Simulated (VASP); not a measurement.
CdSiN2, 4 atoms in the cell. Symmetry: P3m1, No. 156, trigonal system. The conventional cell has a = 3.117 Å, b = 3.117 Å, c = 5.745 Å, α = 90.00°, β = 90.00°, γ = 120.00°. Cd (site symmetry 3m) has 4 N at 2.15 to 2.29 Å within 2.8 Å. Si (site symmetry 3m) has 4 N at 1.62 to 1.91 Å within 2.2 Å. N (site symmetry 3m) has 3 Si at 1.91 Å and 1 Cd at 2.29 Å within 2.5 Å. Within 2.2 Å of N (site symmetry 3m) lie 1 Si at 1.62 Å and 3 Cd at 2.15 Å. 

- Program: VASP 6.6.1
- Task: single point
- Functional: PBE
- Potentials or basis: VASP PAW PBE potentials, release 64 (Cd, Si, N)
- Cutoff: 600 eV
- k mesh: 12 × 12 × 4
- Occupations: fermi-dirac, width 0.02 eV
- Spin: no spin polarisation
- Dipole correction: no
- Further INCAR settings: ALGO = Normal; EDIFF = 1e-06; NBANDS = 21

Potentials or basis: VASP PAW PBE potentials, release 64 (Cd, Si, N).

Command:

```console
$ cat potpaw_PBE.64/Cd/POTCAR potpaw_PBE.64/Si/POTCAR potpaw_PBE.64/N/POTCAR > POTCAR
$ mpirun -np 1 vasp_std > vasp.out
```

Hardware: 1 thread of Intel Xeon 8259CL, on a shared host.

Q: Estimate the wall time of this run.

A: Run time: 2.6 min on 1 thread of Intel Xeon 8259CL, on a shared host, peak memory 0.24 GiB. Counts: scf iterations 14, k points 69.
